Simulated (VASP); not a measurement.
# MgO in VASP: settings compared

Aim: see how the results for MgO move with the level of theory and the settings. Levels: r2SCAN, PBE. Tasks: single point.

Everything below comes from runs of VASP 6.6.1. Logs are shortened: lines on timing, memory, paths and dates and some standing lists are left out, and cuts for length are marked.

## 1. The cell of the first run

It takes space group Fm-3m (No. 225, cubic). Conventional cell: a = 4.254 Å, b = 4.254 Å, c = 4.254 Å, α = 90.00°, β = 90.00°, γ = 90.00°. Mg (site symmetry m-3m) has 6 O at 2.13 Å within 2.8 Å. O (site symmetry m-3m) has 6 Mg at 2.13 Å within 2.8 Å.

## 2. Single point, r2SCAN

Contents of POSCAR:

```
MgO
1.0
    1.5040141100      0.8683429513      2.4560874395
   -1.5040141100      0.8683429513      2.4560874395
    0.0000000000     -1.7366859026      2.4560874395
Mg O
1 1
Direct
    0.0000000000      0.0000000000      0.0000000000
    0.5000000000      0.5000000000      0.5000000000
```

Contents of INCAR.step1:

```
SYSTEM = MgO
PREC     = Accurate       ! precision mode
ENCUT    = 920            ! plane-wave cutoff, eV
ISMEAR   = 0              ! smearing method
SIGMA    = 0.02           ! smearing width, eV
LREAL    = .False.        ! projectors in reciprocal space
LASPH    = .True.         ! aspherical terms in the spheres
NELM     = 120            ! most SCF steps
NBANDS   = 15             ! bands
GGA      = PE             ! functional
ALGO     = Normal         ! electronic algorithm
EDIFF    = 1E-5           ! SCF threshold, eV
LWAVE    = .True.         ! write WAVECAR
LCHARG   = .False.        ! write CHGCAR
GGA_COMPAT= .False.
```

Contents of INCAR.step2:

```
SYSTEM = MgO
PREC     = Accurate       ! precision mode
ENCUT    = 920            ! plane-wave cutoff, eV
EDIFF    = 1E-6           ! SCF threshold, eV
ISMEAR   = 0              ! smearing method
SIGMA    = 0.02           ! smearing width, eV
LREAL    = .False.        ! projectors in reciprocal space
LASPH    = .True.         ! aspherical terms in the spheres
NELM     = 120            ! most SCF steps
ALGO     = Normal         ! electronic algorithm
ISIF     = 2              ! what is computed and relaxed
LWAVE    = .False.        ! write WAVECAR
LCHARG   = .False.        ! write CHGCAR
METAGGA  = R2SCAN         ! meta-GGA
LMIXTAU  = .True.       
NBANDS   = 15             ! bands
ISTART   = 1            
GGA_COMPAT= .False.
```

Contents of KPOINTS:

```
Automatic mesh
0
Gamma
  10 10 10
  0 0 0
```

Potentials or basis: VASP PAW PBE potentials, release 64 (Mg_sv, O).

Launch:

```
$ cat potpaw_PBE.64/Mg_sv/POTCAR potpaw_PBE.64/O/POTCAR > POTCAR
$ cp INCAR.step1 INCAR
$ mpirun -np 1 vasp_std > vasp.out
$ cp INCAR.step2 INCAR
$ mpirun -np 1 vasp_std > vasp.out
```

OUTCAR:

```text
SYSTEM = MgO
   PREC = Accurate
   ENCUT = 920
   EDIFF = 1E-6
   ISMEAR = 0
   LREAL = .False.
   LASPH = .True.
   NELM = 120
   ISIF = 2
   METAGGA = R2SCAN
   ISTART = 1

 ion  position               nearest neighbor table
   1  0.000  0.000  0.000-   2 2.13   2 2.13   2 2.13   2 2.13   2 2.13   2 2.13
   2  0.500  0.500  0.500-   1 2.13   1 2.13   1 2.13   1 2.13   1 2.13   1 2.13

  LATTYP: Found a trigonal (rhomboedric) cell.
 ALAT       =     3.0080630703
 COS(alpha) =     0.5000115855

  Lattice vectors:

 A1 = (   1.5040141100,   0.8683429513,   2.4560874395)
 A2 = (  -1.5040141100,   0.8683429513,   2.4560874395)
 A3 = (   0.0000000000,  -1.7366859026,   2.4560874395)

Analysis of symmetry for initial positions (statically):
=====================================================================
 Subroutine PRICEL returns:
 Original cell was already a primitive cell.

 Routine SETGRP: Setting up the symmetry group for a
 trigonal (rhombohedral) supercell.

 Subroutine GETGRP returns: Found 12 space group operations
 (whereof 12 operations were pure point group operations)
 out of a pool of 12 trial point group operations.

The static configuration has the point symmetry D_3d.

Analysis of symmetry for dynamics (positions and initial velocities):
=====================================================================
 Subroutine PRICEL returns:
 Original cell was already a primitive cell.

 Routine SETGRP: Setting up the symmetry group for a
 trigonal (rhombohedral) supercell.

 Subroutine GETGRP returns: Found 12 space group operations
 (whereof 12 operations were pure point group operations)
 out of a pool of 12 trial point group operations.

The dynamic configuration has the point symmetry D_3d.

 Subroutine INISYM returns: Found 12 space group operations
 (whereof 12 operations are pure point group operations),
 and found     1 'primitive' translations

----------------------------------------------------------------------------------------

                                     Primitive cell

  volume of cell :      19.2459

  direct lattice vectors                    reciprocal lattice vectors
     1.504014110  0.868342951  2.456087440     0.332443690  0.191936454  0.135717209
    -1.504014110  0.868342951  2.456087440    -0.332443690  0.191936454  0.135717209
     0.000000000 -1.736685903  2.456087440     0.000000000 -0.383872907  0.135717209

  length of vectors
     3.008063070  3.008063070  3.008063070     0.407157918  0.407157918  0.407157918

  position of ions in fractional coordinates (direct lattice)
     0.000000000  0.000000000  0.000000000
     0.500000000  0.500000000  0.500000000

  ion indices of the primitive-cell ions
   primitive index   ion index
                 1           1
                 2           2

----------------------------------------------------------------------------------------

 KPOINTS: Automatic mesh

Automatic generation of k-mesh.
 Grid dimensions read from file:
 generate k-points for:   10   10   10

 Generating k-lattice:

  Cartesian coordinates                     Fractional coordinates (reciprocal lattice)
     0.033244369  0.019193645  0.013571721     0.100000000 -0.000000000  0.000000000
    -0.033244369  0.019193645  0.013571721    -0.000000000  0.100000000  0.000000000
     0.000000000 -0.038387291  0.013571721     0.000000000  0.000000000  0.100000000

  Length of vectors
     0.040715792  0.040715792  0.040715792

  Shift w.r.t. Gamma in fractional coordinates (k-lattice)
     0.000000000  0.000000000  0.000000000

 Subroutine IBZKPT returns following result:
 ===========================================

 Found    116 irreducible k-points:

 Following reciprocal coordinates:
            Coordinates               Weight
  0.000000  0.000000  0.000000      1.000000
  0.100000 -0.000000 -0.000000      6.000000
  0.100000  0.100000  0.100000      2.000000
  0.200000 -0.000000 -0.000000      6.000000
  0.200000  0.200000  0.200000      2.000000
  0.300000 -0.000000 -0.000000      6.000000
[... 16 lines left out ...]
  0.100000  0.100000 -0.400000      6.000000
  0.500000  0.400000  0.500000      6.000000
 [... further k-points ...]
   k-points           NKPTS =    116   k-points in BZ     NKDIM =    116   number of bands    NBANDS=     15
   number of dos      NEDOS =    301   number of ions     NIONS =      2
   total plane-waves  NPLWV =  27000
   dimension x,y,z NGX =    30 NGY =   30 NGZ =   30
   dimension x,y,z NGXF=    60 NGYF=   60 NGZF=   60
   ions per type =               1   1
   NGX,Y,Z   is equivalent  to a cutoff of  16.58, 16.58, 16.58 a.u.
   NGXF,Y,Z  is equivalent  to a cutoff of  33.16, 33.16, 33.16 a.u.
 SYSTEM =  MgO
   PREC   = accura    normal or accurate (medium, high low for compatibility)
   ISTART =      1    job   : 0-new  1-cont  2-samecut
   ICHARG =      0    charge: 1-file 2-atom 10-const
   ISPIN  =      1    spin polarized calculation?
   LNONCOLLINEAR =      F non collinear calculations
   LSORBIT =      F    spin-orbit coupling
   LASPH  =      T    aspherical Exc in radial PAW
   ENCUT  =  920.0 eV  67.62 Ry    8.22 a.u.   7.44  7.44  7.44*2*pi/ulx,y,z
   NELM   =    120;   NELMIN=  2; NELMDL=  0     # of ELM steps
   EDIFF  = 0.1E-05   stopping-criterion for ELM
   LREAL  =      F    real-space projection
   EDIFFG = 0.1E-04   stopping-criterion for IOM
   NSW    =      0    number of steps for IOM
   IBRION =     -1    ionic relax: 0-MD 1-quasi-New 2-CG
   NFREE  =      0    steps in history (QN), initial steepest desc. (CG)
   ISIF   =      2    stress and relaxation
   ISYM   =      2    0-nonsym 1-usesym 2-fastsym
   POTIM  = 0.5000    time-step for ionic-motion
   TEBEG  =    0.0;   TEEND  =   0.0 temperature during run
   PSTRESS=    0.0 pullay stress
   NELECT =      16.0000    total number of electrons
   NUPDOWN=      -1.0000    fix difference up-down
   EMIN   =  10.00;   EMAX   =-10.00  energy-range for DOS
   EFERMI =   0.00;   METHOD = LEGACY
   ISMEAR =     0;   SIGMA  =   0.02  broadening in eV -4-tet -1-fermi 0-gaus
   EFERMI_NEDOS =   21; number of points for ismear=-14 and -15
   IALGO  =     38    algorithm
   IMIX   =      4    mixing-type and parameters
     AMIX     =   0.40;   BMIX     =  1.00
     AMIX_MAG =   1.60;   BMIX_MAG =  1.00
  volume/ion in A,a.u.               =       9.62        64.94
  Fermi-wavevector in a.u.,A,eV,Ry     =   1.539343  2.908936 32.240051  2.369577
  Thomas-Fermi vector in A             =   2.645584
   LORBIT       =      0    0 simple, 1 ext, 2 COOP (PROOUT), +10 PAW based schemes
   METAGGA = R2SCAN    functional components
   LHFCALC =     F    Hartree Fock is set to
   AEXX    =    0.0000 exact exchange contribution
   IVDW    =     0    specifies the selected vdW correction
   LEPSILON=     F    determine dielectric tensor
   LRPA    =     F    only Hartree local field effects (RPA)
 non-spin polarized calculation
 Gauss-broadening in eV      SIGMA  =   0.02
  energy-cutoff  :      920.00
  volume of cell :       19.25
 maximum number of plane-waves:      1243
 NGX is ok and might be reduce to    30
   NGX = 15   NGY = 15   NGZ = 15

 number of electron      15.9999993 magnetization

 Free energy of the ion-electron system (eV)
  ---------------------------------------------------
  ext. energy  EPLUGINS =         0.00000000
  ---------------------------------------------------
  free energy    TOTEN  =       -16.14611614 eV

  energy without entropy =      -16.14611614  energy(sigma->0) =      -16.14611614

 E-fermi :   2.5421     XC(G=0): -11.8775

 val. band max:        2.3008459343   @ k =   0.0000   0.0000   0.0000
 cond. band min:       7.6517506549   @ k =   0.0000   0.0000   0.0000
 fundamental gap:      5.3509047206
 Fermi energy:         2.5420616438

 k-point     1 :       0.0000    0.0000    0.0000
  band No.  band energies     occupation
      1     -72.7841      2.00000
      2     -37.8728      2.00000
      3     -37.8728      2.00000
      4     -37.8728      2.00000
      5     -15.7388      2.00000
      6       2.3007      2.00000
      7       2.3008      2.00000
      8       2.3008      2.00000
      9       7.6518      0.00000
     10      18.9856      0.00000
     11      18.9861      0.00000
     12      18.9861      0.00000
     13      23.0052      0.00000
     14      24.8095      0.00000
     15      24.8095      0.00000

 k-point     2 :       0.1000   -0.0000   -0.0000
  band No.  band energies     occupation
      1     -72.7835      2.00000
      2     -37.8801      2.00000
      3     -37.8735      2.00000
      4     -37.8735      2.00000
      5     -15.6378      2.00000
      6       1.6834      2.00000
      7       2.2347      2.00000
      8       2.2348      2.00000
      9       8.2652      0.00000
     10      17.7453      0.00000
     11      19.2286      0.00000
     12      19.2290      0.00000
     13      24.0780      0.00000
     14      24.0782      0.00000
     15      24.6641      0.00000

 k-point     3 :       0.1000    0.1000    0.1000
  band No.  band energies     occupation
      1     -72.7835      2.00000
      2     -37.8801      2.00000
      3     -37.8735      2.00000
      4     -37.8735      2.00000
      5     -15.6378      2.00000
      6       1.6833      2.00000
      7       2.2348      2.00000
      8       2.2348      2.00000
      9       8.2652      0.00000
     10      17.7450      0.00000
     11      19.2290      0.00000
     12      19.2290      0.00000
     13      24.0782      0.00000
     14      24.0782      0.00000
     15      24.6640      0.00000
[... 343 lines left out ...]
 k-point    23 :       0.1000    0.1000   -0.4000
  band No.  band energies     occupation
      1     -72.7768      2.00000
      2     -37.9444      2.00000
      3     -37.8842      2.00000
      4     -37.8819      2.00000
      5     -14.5213      2.00000
      6      -1.9963      2.00000
      7       1.3424      2.00000
      8       1.5880      2.00000
      9      11.3908      0.00000
     10      15.6566      0.00000
     11      18.4829      0.00000
     12      19.7692      0.00000
     13      24.5448      0.00000
     14      25.9402      0.00000
     15      26.2302      0.00000

 k-point    24 :       0.5000    0.4000    0.5000
  band No.  band energies     occupation
      1     -72.7768      2.00000
      2     -37.9444      2.00000
      3     -37.8842      2.00000
      4     -37.8818      2.00000
      5     -14.5213      2.00000
      6      -1.9963      2.00000
      7       1.3425      2.00000
      8       1.5880      2.00000
      9      11.3910      0.00000
     10      15.6564      0.00000
     11      18.4833      0.00000
     12      19.7694      0.00000
     13      24.5450      0.00000
     14      25.9405      0.00000
     15      26.2299      0.00000

 [... further k-points ...]

------------------------ aborting loop because EDIFF is reached ----------------------------------------

  FORCE on cell =-STRESS in cart. coord.  units (eV):
  Direction    XX          YY          ZZ          XY          YZ          ZX
  --------------------------------------------------------------------------------------
  -------------------------------------------------------------------------------------
  Total       -0.5897684     -0.5897684     -0.5903257      0.0000000      0.0000000     -0.0000000
  in kB      -49.0968730    -49.0968730    -49.1432652      0.0000000      0.0000000     -0.0000000
  external PRESSURE =     -49.1123371 kB  Pullay stress =       0.0000000 kB

 VOLUME and BASIS-vectors are now :
 -----------------------------------------------------------------------------
  energy-cutoff  :      920.00
  volume of cell :       19.25
      direct lattice vectors                 reciprocal lattice vectors
     1.504014110  0.868342951  2.456087440     0.332443690  0.191936454  0.135717209
    -1.504014110  0.868342951  2.456087440    -0.332443690  0.191936454  0.135717209
     0.000000000 -1.736685903  2.456087440     0.000000000 -0.383872907  0.135717209

 POSITION                                       TOTAL-FORCE (eV/Angst)
 -----------------------------------------------------------------------------------
      0.00000      0.00000      0.00000         0.000000      0.000000     -0.000000
      0.00000      0.00000      3.68413         0.000000      0.000000      0.000000
 -----------------------------------------------------------------------------------
    total drift:                                0.000000      0.000000      0.000000

  FREE ENERGIE OF THE ION-ELECTRON SYSTEM (eV)
  ---------------------------------------------------
  free  energy   TOTEN  =       -16.1461161418 eV

  energy  without entropy=      -16.1461161418  energy(sigma->0) =      -16.14611614
```

It took 6.7 min on 1 thread of AMD EPYC 7R43 (Zen 3), shared host; peak memory 0.18 GiB.

Results:

```
Free energy            : -16.1461 eV
Pressure               : -4.9 GPa
Band gap on the k mesh : 5.35 eV
```

Levels at points of the mesh, in eV from the valence-band top:
| k point | band 6 | band 7 | band 8 | band 9 | band 10 | band 11 |
| --- | --- | --- | --- | --- | --- | --- |
| (0.00, 0.00, 0.00) | 0.00 | 0.00 | 0.00 | 5.35 | 16.68 | 16.69 |
| (0.50, 0.00, 0.00) | -4.47 | -0.64 | -0.64 | 8.63 | 13.49 | 17.20 |
| (0.50, 0.50, 0.50) | -4.47 | -0.64 | -0.64 | 8.63 | 13.49 | 17.20 |
| (0.50, 0.50, 0.00) | -3.95 | -1.32 | -1.32 | 10.00 | 10.83 | 13.98 |

Caveat: the cell stands under tension; the PAW data sets were made with another functional, which shifts forces and pressure a little.

## 3. Single point, PBE

This run uses another cell than the first one, of 10.97 Å³/atom.

Contents of INCAR:

```
PREC = Accurate ; ENCUT = 600
EDIFF = 1E-6 ; ISMEAR = 0
SIGMA = 0.1 ; LREAL = False
LASPH = True ; NELM = 120
ALGO = Normal ; ISIF = 2
LWAVE = False ; LCHARG = False
GGA = PE ; NBANDS = 11
GGA_COMPAT = False
```

Contents of KPOINTS:

```
regular mesh
0
Gamma
  9 9 9
```

Contents of POSCAR:

```
MgO
1.0
    1.5627579600      0.9022587300      2.5924646200
   -1.5627579600      0.9022587300      2.5924646200
    0.0000000000     -1.8045174600      2.5924646200
Mg O
1 1
Direct
    0.0000000000      0.0000000000      0.0000000000
    0.5000000000      0.5000000000      0.5000000000
```

Potentials or basis: VASP PAW PBE potentials, release 64 (Mg, O).

Launch:

```
$ cat potpaw_PBE.64/Mg/POTCAR potpaw_PBE.64/O/POTCAR > POTCAR
$ mpirun -np 1 vasp_std > vasp.out
```

Wall time 29 s (1 thread of Intel Xeon (Emerald Rapids), shared host); peak memory 0.17 GiB.

Results (log left out):

| Property | Result |
| --- | --- |
| Free energy | -11.7623 eV |
| Pressure | -15.8 GPa |
| Band gap on the k mesh | 3.28 eV |

Stress tensor (GPa, compression positive):
```
-14.52   0.00   0.00
  0.00 -14.52   0.00
  0.00   0.00 -18.45
```

Levels at points of the mesh, in eV from the valence-band top:
```csv
k point,band 1,band 2,band 3,band 4,band 5,band 6,band 7,band 8
"(0.00, 0.00, 0.00)",-16.56,-0.11,0.00,0.00,3.28,14.58,14.99,14.99
```

Caveat: the cell stands under tension.

(Part 1 of 2 ends here.)
